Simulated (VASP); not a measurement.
# Sn2Ge (P-3m1) in VASP: settings compared, part 3 of 3

VASP 6.6.1. The steps go on from the part before.

## Step 6: Single point, r2SCAN

This run uses another cell than the first one, of 31.04 Å³/atom.

POSCAR reads:

```
Sn2Ge
1.0
    4.4544766959      0.0000000000      0.0000000000
   -2.2272383479      3.8576899792      0.0000000000
    0.0000000000      0.0000000000     10.8392198722
Ge Sn
2 4
Direct
    0.0000000000      0.0000000000      0.8860075590
    0.0000000000      0.0000000000      0.1139924410
    0.6666666667      0.3333333333      0.5487245238
    0.3333333333      0.6666666667      0.1894826606
    0.6666666667      0.3333333333      0.8105173394
    0.3333333333      0.6666666667      0.4512754762
```

INCAR.step1 reads:

```
SYSTEM = Sn2Ge
PREC     = Accurate       ! precision mode
ENCUT    = 520            ! plane-wave cutoff, eV
ISMEAR   = -1             ! smearing method
SIGMA    = 0.02           ! smearing width, eV
LREAL    = .FALSE.        ! projectors in reciprocal space
LASPH    = .TRUE.         ! aspherical terms in the spheres
NELM     = 100            ! most SCF steps
NBANDS   = 51             ! bands
GGA      = PE             ! functional
ALGO     = Normal         ! electronic algorithm
EDIFF    = 1E-4           ! SCF threshold, eV
LWAVE    = .TRUE.         ! write WAVECAR
LCHARG   = .FALSE.        ! write CHGCAR
```

INCAR.step2 reads:

```
SYSTEM = Sn2Ge
PREC     = Accurate       ! precision mode
ENCUT    = 520            ! plane-wave cutoff, eV
EDIFF    = 1E-6           ! SCF threshold, eV
ISMEAR   = -1             ! smearing method
SIGMA    = 0.02           ! smearing width, eV
LREAL    = .FALSE.        ! projectors in reciprocal space
LASPH    = .TRUE.         ! aspherical terms in the spheres
NELM     = 100            ! most SCF steps
ALGO     = Normal         ! electronic algorithm
ISIF     = 2              ! what is computed and relaxed
LWAVE    = .FALSE.        ! write WAVECAR
LCHARG   = .FALSE.        ! write CHGCAR
METAGGA  = R2SCAN         ! meta-GGA
LMIXTAU  = .TRUE.       
NBANDS   = 51             ! bands
ISTART   = 1
```

KPOINTS reads:

```
regular mesh
0
G
  6 6 2
  0 0 0
```

Potentials or basis: VASP PAW PBE potentials, release 64 (Ge_d, Sn_d).

Started as:

```sh
> cat potpaw_PBE.64/Ge_d/POTCAR potpaw_PBE.64/Sn_d/POTCAR > POTCAR
> cp INCAR.step1 INCAR
> mpirun -np 1 vasp_std > vasp.out
> cp INCAR.step2 INCAR
> mpirun -np 1 vasp_std > vasp.out
```

OUTCAR:

```text
SYSTEM = Sn2Ge
   PREC = Accurate
   ENCUT = 520
   EDIFF = 1E-6
   ISMEAR = -1
   LREAL = .FALSE.
   LASPH = .TRUE.
   NELM = 100
   ISIF = 2
   METAGGA = R2SCAN
   ISTART = 1

 ion  position               nearest neighbor table
   1  0.000  0.000  0.886-   2 2.47   5 2.70   5 2.70   5 2.70
   2  0.000  0.000  0.114-   1 2.47   4 2.70   4 2.70   4 2.70
   3  0.667  0.333  0.549-   6 2.78   6 2.78   6 2.78   5 2.84
   4  0.333  0.667  0.189-   2 2.70   2 2.70   2 2.70   6 2.84
   5  0.667  0.333  0.811-   1 2.70   1 2.70   1 2.70   3 2.84
   6  0.333  0.667  0.451-   3 2.78   3 2.78   3 2.78   4 2.84

  LATTYP: Found a hexagonal cell.
 ALAT       =     4.4544766959
 C/A-ratio  =     2.4333318170

  Lattice vectors:

 A1 = (   4.4544766959,   0.0000000000,   0.0000000000)
 A2 = (  -2.2272383479,   3.8576899792,   0.0000000000)
 A3 = (   0.0000000000,   0.0000000000,  10.8392198722)

Analysis of symmetry for initial positions (statically):
=====================================================================
 Subroutine PRICEL returns:
 Original cell was already a primitive cell.

 Routine SETGRP: Setting up the symmetry group for a
 hexagonal supercell.

 Subroutine GETGRP returns: Found 12 space group operations
 (whereof 12 operations were pure point group operations)
 out of a pool of 24 trial point group operations.

The static configuration has the point symmetry D_3d.

Analysis of symmetry for dynamics (positions and initial velocities):
=====================================================================
 Subroutine PRICEL returns:
 Original cell was already a primitive cell.

 Routine SETGRP: Setting up the symmetry group for a
 hexagonal supercell.

 Subroutine GETGRP returns: Found 12 space group operations
 (whereof 12 operations were pure point group operations)
 out of a pool of 24 trial point group operations.

The dynamic configuration has the point symmetry D_3d.

 Subroutine INISYM returns: Found 12 space group operations
 (whereof 12 operations are pure point group operations),
 and found     1 'primitive' translations

----------------------------------------------------------------------------------------

                                     Primitive cell

  volume of cell :     186.2610

  direct lattice vectors                    reciprocal lattice vectors
     4.454476696  0.000000000  0.000000000     0.224493261  0.129611245  0.000000000
    -2.227238348  3.857689979  0.000000000     0.000000000  0.259222489  0.000000000
     0.000000000  0.000000000 10.839219872     0.000000000  0.000000000  0.092257562

  length of vectors
     4.454476696  4.454476696 10.839219872     0.259222489  0.259222489  0.092257562

  position of ions in fractional coordinates (direct lattice)
     0.000000000  0.000000000  0.886007559
     0.000000000  0.000000000  0.113992441
     0.666666667  0.333333333  0.548724524
     0.333333333  0.666666667  0.189482661
     0.666666667  0.333333333  0.810517339
     0.333333333  0.666666667  0.451275476

[... 36 lines left out ...]
            Coordinates               Weight
  0.000000  0.000000  0.000000      1.000000
  0.166667 -0.000000  0.000000      6.000000
  0.333333  0.000000  0.000000      6.000000
  0.500000 -0.000000  0.000000      3.000000
  0.166667  0.166667  0.000000      6.000000
  0.333333  0.166667  0.000000     12.000000
  0.333333  0.333333  0.000000      2.000000
  0.000000  0.000000  0.500000      1.000000
  0.166667 -0.000000  0.500000      6.000000
  0.333333  0.000000  0.500000      6.000000
  0.500000 -0.000000  0.500000      3.000000
  0.166667  0.166667  0.500000      6.000000
  0.333333  0.166667  0.500000     12.000000
  0.333333  0.333333  0.500000      2.000000
   k-points           NKPTS =     14   k-points in BZ     NKDIM =     14   number of bands    NBANDS=     51
   number of dos      NEDOS =    301   number of ions     NIONS =      6
   total plane-waves  NPLWV = 108864
   dimension x,y,z NGX =    36 NGY =   36 NGZ =   84
   dimension x,y,z NGXF=    72 NGYF=   72 NGZF=  168
   ions per type =               2   4
   NGX,Y,Z   is equivalent  to a cutoff of  13.44, 13.44, 12.88 a.u.
   NGXF,Y,Z  is equivalent  to a cutoff of  26.87, 26.87, 25.77 a.u.
 SYSTEM =  Sn2Ge
   PREC   = accura    normal or accurate (medium, high low for compatibility)
   ISTART =      1    job   : 0-new  1-cont  2-samecut
   ICHARG =      0    charge: 1-file 2-atom 10-const
   ISPIN  =      1    spin polarized calculation?
   LNONCOLLINEAR =      F non collinear calculations
   LSORBIT =      F    spin-orbit coupling
   LASPH  =      T    aspherical Exc in radial PAW
   ENCUT  =  520.0 eV  38.22 Ry    6.18 a.u.   8.28  8.28 20.15*2*pi/ulx,y,z
   NELM   =    100;   NELMIN=  2; NELMDL=  0     # of ELM steps
   EDIFF  = 0.1E-05   stopping-criterion for ELM
   LREAL  =      F    real-space projection
   EDIFFG = 0.1E-04   stopping-criterion for IOM
   NSW    =      0    number of steps for IOM
   IBRION =     -1    ionic relax: 0-MD 1-quasi-New 2-CG
   NFREE  =      0    steps in history (QN), initial steepest desc. (CG)
   ISIF   =      2    stress and relaxation
   ISYM   =      2    0-nonsym 1-usesym 2-fastsym
   POTIM  = 0.5000    time-step for ionic-motion
   TEBEG  =    0.0;   TEEND  =   0.0 temperature during run
   PSTRESS=    0.0 pullay stress
   NELECT =      84.0000    total number of electrons
   NUPDOWN=      -1.0000    fix difference up-down
   EMIN   =  10.00;   EMAX   =-10.00  energy-range for DOS
   EFERMI =   0.00;   METHOD = LEGACY
   ISMEAR =    -1;   SIGMA  =   0.02  broadening in eV -4-tet -1-fermi 0-gaus
   EFERMI_NEDOS =   21; number of points for ismear=-14 and -15
   IALGO  =     38    algorithm
   IMIX   =      4    mixing-type and parameters
     AMIX     =   0.40;   BMIX     =  1.00
     AMIX_MAG =   1.60;   BMIX_MAG =  1.00
  volume/ion in A,a.u.               =      31.04       209.49
  Fermi-wavevector in a.u.,A,eV,Ry     =   1.255434  2.372426 21.444343  1.576115
  Thomas-Fermi vector in A             =   2.389191
   LORBIT       =      0    0 simple, 1 ext, 2 COOP (PROOUT), +10 PAW based schemes
   METAGGA = R2SCAN    functional components
   LHFCALC =     F    Hartree Fock is set to
   AEXX    =    0.0000 exact exchange contribution
   IVDW    =     0    specifies the selected vdW correction
   LEPSILON=     F    determine dielectric tensor
   LRPA    =     F    only Hartree local field effects (RPA)
 non-spin polarized calculation
  energy-cutoff  :      520.00
  volume of cell :      186.26
 maximum number of plane-waves:      5044
 NGX is ok and might be reduce to    36
   NGX = 17   NGY = 17   NGZ = 41

 number of electron      84.0000028 magnetization

 Free energy of the ion-electron system (eV)
  ---------------------------------------------------
  ext. energy  EPLUGINS =         0.00000000
  ---------------------------------------------------
  free energy    TOTEN  =      -126.45282927 eV

  energy without entropy =     -126.45277627  energy(sigma->0) =     -126.45280277

 E-fermi :   5.0185     XC(G=0):  -9.8003

 val. band max:        4.9071230351   @ k =   0.0000   0.0000   0.5000
 cond. band min:       5.1159742098   @ k =   0.0000   0.0000   0.0000
 fundamental gap:      0.2088511747
 Fermi energy:         5.0184536673

 k-point     1 :       0.0000    0.0000    0.0000
  band No.  band energies     occupation
      1     -20.3357      2.00000
      2     -20.2553      2.00000
      3     -20.2553      2.00000
      4     -20.2338      2.00000
      5     -20.2338      2.00000
      6     -20.2196      2.00000
[... 745 lines left out ...]
     50       9.9730      0.00000
     51      10.2972      0.00000

------------------------ aborting loop because EDIFF is reached ----------------------------------------

  FORCE on cell =-STRESS in cart. coord.  units (eV):
  Direction    XX          YY          ZZ          XY          YZ          ZX
  --------------------------------------------------------------------------------------
  -------------------------------------------------------------------------------------
  Total       -0.0207371     -0.0207371      0.0055043     -0.0000000      0.0000000     -0.0000000
  in kB       -0.1783757     -0.1783757      0.0473466     -0.0000000      0.0000000     -0.0000000
  external PRESSURE =      -0.1031349 kB  Pullay stress =       0.0000000 kB

 VOLUME and BASIS-vectors are now :
 -----------------------------------------------------------------------------
  energy-cutoff  :      520.00
  volume of cell :      186.26
      direct lattice vectors                 reciprocal lattice vectors
     4.454476696  0.000000000  0.000000000     0.224493261  0.129611245  0.000000000
    -2.227238348  3.857689979  0.000000000     0.000000000  0.259222489  0.000000000
     0.000000000  0.000000000 10.839219872     0.000000000  0.000000000  0.092257562

 POSITION                                       TOTAL-FORCE (eV/Angst)
 -----------------------------------------------------------------------------------
      0.00000      0.00000      9.60363        -0.000000      0.000000     -0.007568
      0.00000      0.00000      1.23559         0.000000      0.000000      0.007568
      2.22724      1.28590      5.94775        -0.000000      0.000000     -0.000275
     -0.00000      2.57179      2.05384        -0.000000     -0.000000     -0.004149
      2.22724      1.28590      8.78538         0.000000      0.000000      0.004149
     -0.00000      2.57179      4.89147         0.000000     -0.000000      0.000275
 -----------------------------------------------------------------------------------
    total drift:                                0.000000      0.000000      0.000000

  FREE ENERGIE OF THE ION-ELECTRON SYSTEM (eV)
  ---------------------------------------------------
  free  energy   TOTEN  =      -126.4528292653 eV

  energy  without entropy=     -126.4527762664  energy(sigma->0) =     -126.45280277
```

Wall time 12 min (1 thread of Oxide Virtual Turin-like, shared host); peak memory 0.38 GiB.

Results:

- Free energy: -126.4528 eV
- Pressure: 0.0 GPa
- Largest force: 0.008 eV/Å
- Band gap on the k mesh: zero (bands 42 and 43 overlap by 0.21 eV)

Forces in eV/Å, atoms in the order of the input:
```
Ge   0.000  0.000 -0.008
Ge   0.000  0.000  0.008
Sn   0.000  0.000  0.000
Sn   0.000  0.000 -0.004
Sn   0.000  0.000  0.004
Sn   0.000  0.000  0.000
```

Caveat: semilocal functionals underestimate gaps, and a narrow one can read as zero; the PAW data sets were made with another functional, which shifts forces and pressure a little; spin-orbit coupling is left out, which moves the levels of the heavy elements.

## Step 7: Overview

```tsv
task	level	cell	cutoff (eV)	gap on the mesh (eV)	pressure (GPa)	largest force (eV/Å)
relaxation of cell and atoms	PBE	relaxed from a = 4.333, b = 4.333, c = 10.613 Å, angles 90.0, 90.0, 120.0°, 6 atoms, atomic positions A	600	none	0.0	-
single point	PBE	a = 4.454, b = 4.454, c = 10.839 Å, angles 90.0, 90.0, 120.0°, 6 atoms, atomic positions B	520	none	1.8	0.08
single point	PBE	a = 4.511, b = 4.511, c = 11.000 Å, angles 90.0, 90.0, 120.0°, 6 atoms, atomic positions C	520	none	0.0	-
single point	r2SCAN	a = 4.454, b = 4.454, c = 10.839 Å, angles 90.0, 90.0, 120.0°, 6 atoms, atomic positions B	520	none	0.0	0.01
```

Alike in all rows: potentials or basis VASP PAW PBE potentials, release 64 (Ge_d, Sn_d); no spin polarisation; k mesh 6 × 6 × 2; smearing fermi-dirac 0.02 eV.

Caveats: semilocal functionals underestimate gaps, and a narrow one can read as zero; spin-orbit coupling is left out, which moves the levels of the heavy elements; the PAW data sets were made with another functional, which shifts forces and pressure a little (at least some runs).

Absolute energies hang on the potentials; compare differences alone.

The gap in the log of VASP goes by the Fermi energy; the results here count the filled bands.